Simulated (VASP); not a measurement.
Runs of VASP 6.6.1 on CoSi (NiAs type). The structure is that of space group P6_3/mmc (No. 194), or close to it. The cells are those of the table. 

| task | potentials or basis | cell | cutoff (eV) | gap on the mesh (eV) | pressure (GPa) |
| --- | --- | --- | --- | --- | --- |
| relaxation of shape and atoms at fixed volume | VASP PAW PBE potentials, release 64 (Co, Si) | relaxed from a = 3.239, b = 3.239, c = 4.814 Å, angles 90.0, 90.0, 120.0°, 4 atoms | 600 | none | 29.8 |
| relaxation of shape and atoms at fixed volume | VASP PAW PBE potentials, release 64 (Co, Si) | relaxed from a = 3.030, b = 3.030, c = 4.502 Å, angles 90.0, 90.0, 120.0°, 4 atoms | 600 | none | 117.8 |
| single point | VASP PAW PBE potentials, release 64 (Co, Si) | a = 3.380, b = 3.380, c = 5.023 Å, angles 90.0, 90.0, 120.0°, 4 atoms | 520 | none | (a) |
| relaxation of shape and atoms at fixed volume | VASP PAW PBE potentials, release 64 (Co, Si) | relaxed from a = 2.913, b = 2.913, c = 4.329 Å, angles 90.0, 90.0, 120.0°, 4 atoms | 600 | none | 203.6 |
| relaxation of shape and atoms at fixed volume | VASP PAW PBE potentials, release 64 (Co, Si) | relaxed from a = 3.138, b = 3.138, c = 4.663 Å, angles 90.0, 90.0, 120.0°, 4 atoms | 600 | none | 64.0 |
| single point | VASP PAW PBE potentials, release 64 (Co_sv, Si) | a = 2.222, b = 2.222, c = 6.395 Å, angles 90.0, 90.0, 120.0°, 4 atoms | 690 | none | 294.3 |
| single point | VASP PAW PBE potentials, release 64 (Co, Si) | a = 3.299, b = 3.299, c = 4.959 Å, angles 90.0, 90.0, 120.0°, 4 atoms | 520 | none | 12.3 |
| relaxation of shape and atoms at fixed volume | VASP PAW PBE potentials, release 64 (Co, Si) | relaxed from a = 2.770, b = 2.770, c = 4.116 Å, angles 90.0, 90.0, 120.0°, 4 atoms | 600 | none | 297.4 |

Alike in all rows: level PBE; no spin polarisation; k mesh 12 × 12 × 7; smearing fermi-dirac 0.08 eV.

Estimate the missing entries.

(a) -0.3.

Caveats: the run has no spin polarisation; the cell stands under pressure (at least some runs); a cell axis changed by over 15 % at a fixed basis, so the end point is rough (at least some runs).

A gap of «none» marks levels without a gap at the run's occupations.

The runs don't all hold the same shells in valence.

Wall-clock times with 4 atoms in the input: PBE single point (3 runs), 39 to 73 s each; PBE cell relaxation (5 runs), 45 s to 2.3 min each. They ran on one MPI rank of AMD EPYC 7R13 (Zen 3) or Intel Xeon 6975P-C (Granite Rapids). Launch command: `mpirun -np 1 vasp_std > vasp.out`. The times give a sense of scale, and aren't a controlled comparison. The hosts were shared with other jobs.
